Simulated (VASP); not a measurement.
# MgS: single point with PBEsol

MgS:

```
Mg S
1.0
     3.66410    0.00000    0.00000
     0.00000    3.66410    0.00000
     0.00000    0.00000    5.18182
Mg S
2 2
Direct
  0.00000 0.00000 0.00000
  0.50000 0.50000 0.50000
  0.50000 0.50000 0.00000
  0.00000 0.00000 0.50000
```

```
Program             : VASP 6.6.1
Task                : single point
Functional          : PBEsol
Potentials or basis : VASP PAW PBE potentials, release 64 (Mg, S)
Cutoff              : 600 eV
k mesh              : 6 × 6 × 4
Occupations         : gaussian, width 0.1 eV
Spin                : no spin polarisation
```

The pressure is -0.2 GPa and the band gap on the k mesh is 2.73 eV.

Levels at points of the mesh, in eV from the valence-band top:
```
           k point  band 6  band 7  band 8  band 9  band 10  band 11
(0.00, 0.00, 0.00)    0.00    0.00    0.00    2.73     3.69     4.20
(0.50, 0.00, 0.00)   -2.42   -0.66   -0.66    5.59     5.59     7.61
(0.50, 0.50, 0.00)   -1.74   -1.74   -1.74    2.73     2.73     4.20
(0.00, 0.00, 0.50)   -1.00   -1.00   -1.00    4.98     4.98     5.46
(0.50, 0.00, 0.50)   -0.61   -0.61   -0.61    4.42     4.42     6.84
(0.50, 0.50, 0.50)   -3.34   -2.43   -2.43    5.26     5.26     7.86
```

Run time: 31 s on 1 thread of Intel Xeon 8481C (shared host), peak memory 0.2 GiB.

Caveat: the PAW data sets were made with another functional, which shifts forces and pressure a little. A k mesh can miss the band edges.
